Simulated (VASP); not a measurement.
Crystal: BaF2.

```
Ba F
1.0
     0.00000    3.12300    3.12300
     3.12300    0.00000    3.12300
     3.12300    3.12300    0.00000
Ba F
1 2
Direct
  0.00000 0.00000 0.00000
  0.25000 0.25000 0.25000
  0.75000 0.75000 0.75000
```

Base run:

| Quantity | Value |
| --- | --- |
| Program | VASP 6.6.1 |
| Functional | LDA |
| Potentials or basis | VASP PAW LDA potentials, release 64 (Ba_sv, F_h) |
| Cutoff | 1350 eV |
| k mesh | 6 × 6 × 6 |
| Occupations | gaussian, width 0.02 eV |
| Spin | no spin polarisation |

Its results: band gap on the k mesh 6.32 eV (least direct gap 6.38 eV); pressure -4.7 GPa.

Question: The run is repeated on the same cell with these changes: functional from LDA to r2SCAN; potentials or basis from VASP PAW LDA potentials, release 64 (Ba_sv, F_h) to VASP PAW PBE potentials, release 64 (Ba_sv, F); cutoff from 1350 eV to 660 eV. What comes out?

Answer: Band gap on the k mesh 7.25 eV (least direct gap 7.31 eV); pressure -0.6 GPa.

Caveats: spin-orbit coupling is left out, which moves the levels of the heavy elements; the cell stands under tension (at least some runs); the PAW data sets were made with another functional, which shifts forces and pressure a little (at least some runs).

A k mesh can miss the band edges.

Wall times with 3 atoms in the input: LDA single point, 71 s on one MPI rank of Intel Xeon Platinum 8259CL (Skylake/Cascade Lake); r2SCAN single point, 2.1 min on one MPI rank of AMD EPYC 7R13 (Zen 3). Launch command: `mpirun -np 1 vasp_std > vasp.out`. The times give a sense of scale, and aren't a controlled comparison. The hosts were shared with other jobs, which can slow a run.
